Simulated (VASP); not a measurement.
Here is a VASP 6.6.1 calculation.

File INCAR:

```
SYSTEM = CsCl
PREC = Accurate
ENCUT = 400
EDIFF = 1E-8
ISMEAR = -1
SIGMA = 0.02
LREAL = .False.
LASPH = .True.
NELM = 120
ALGO = Normal
ISIF = 2
LWAVE = .False.
LCHARG = .False.
LEFG = .True.
NBANDS = 15
GGA_COMPAT = .False.
```

The input KPOINTS:

```
regular mesh
0
Gamma
  6 6 6
  0 0 0
```

The input POSCAR:

```
CsCl
1.0
    0.0702000000      3.5451000000      3.5451000000
    3.5451000000      0.0702000000      3.5451000000
    3.5451000000      3.5451000000      0.0702000000
Cs Cl
1 1
Direct
    0.0000000000      0.0000000000      0.0000000000
    0.5000000000      0.5000000000      0.5000000000
```

Potentials or basis: VASP PAW LDA potentials, release 64 (Cs_sv, Cl).

The run is started by

```console
$ cat potpaw_LDA.64/Cs_sv/POTCAR potpaw_LDA.64/Cl/POTCAR > POTCAR
$ mpirun -np 1 vasp_std > vasp.out
```

Problem. Predict the pressure.

Solution. -1.7 GPa.

Problem. What does it give for the band gap on the k mesh?

Solution. 4.47 eV (least direct gap 4.48 eV).

Electric field gradients, principal values (V/Å²):
```tsv
atom	least	middle	greatest (by size)
1 Cs	4.688	4.688	-9.376
2 Cl	-0.968	-0.968	1.936
```

Caveat: the cell differs from its parent crystal (equal xy, yz and zx shear strains of +2 %); without QUAD_EFG the Cq values of the log hold for a quadrupole moment of 1 mb, not for the nuclei; spin-orbit coupling is left out, which moves the levels of the heavy elements. A k mesh can miss the band edges.

Run time: the VASP run behind this (2 atoms in its input) took 50 s of wall time on one MPI rank of Intel Xeon 8259CL. The host was shared, so the time is rough.
